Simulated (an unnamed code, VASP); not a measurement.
**Two plane-wave programs on ZnS**

```
Zn S
1.0
     3.74782    0.00000    0.00000
    -1.87391    3.24571    0.00000
     0.00000    0.00000    8.64600
Zn S
3 3
Direct
  0.50008 0.50008 0.00000
  0.49992 0.00000 0.66667
  0.00000 0.49992 0.33333
  0.50003 0.50003 0.50000
  0.49997 0.00000 0.16667
  0.00000 0.49997 0.83333
```

Alike in both runs: functional PBE; dispersion D3(BJ); k mesh 12 × 12 × 4; occupations gaussian, width 0.02 eV; no spin polarisation.

The unnamed code relaxed the structure, and its values are those at the end. VASP's run is a single point on that final structure, the one shown.

```csv
,VASP,unnamed code
version,VASP 6.6.1,unnamed code
potentials or method,"VASP PAW PBE potentials, release 64 (Zn, S), cutoff 520 eV","scalar-relativistic, plane waves, PAW"
valence electrons in the cell,54,54
```

The unnamed code gave:

```
gap on the k mesh at the Fermi level (eV) : 1.60
least direct gap on the mesh (eV)         : 1.80
pressure (GPa)                            : 0.0
```

Question: Estimate VASP's values.

Answer: gap on the k mesh at the Fermi level (eV): 1.61; least direct gap on the mesh (eV): 1.80; pressure (GPa): 0.2.

Cost of the runs:

|  | unnamed code | VASP |
| --- | --- | --- |
| wall time | 6.2 min | not given |
| run on | 1 thread | 1 core |
| processor | Arm Neoverse V1 | Intel Xeon Platinum 8259CL (Skylake/Cascade Lake) |
| launch command | `dft run input.yaml --threads 1 --pin off --max-ram 2560MiB --backend cpu --events-out ev --progress --plain --runs-dir out` | `mpirun -np 1 vasp_std > vasp.out` |

Each time is that of a single run on a shared host, so it is rough. The unnamed code's time covers its whole relaxation, of 11 steps. The unnamed code was a development build. These times show the scale of the cost.
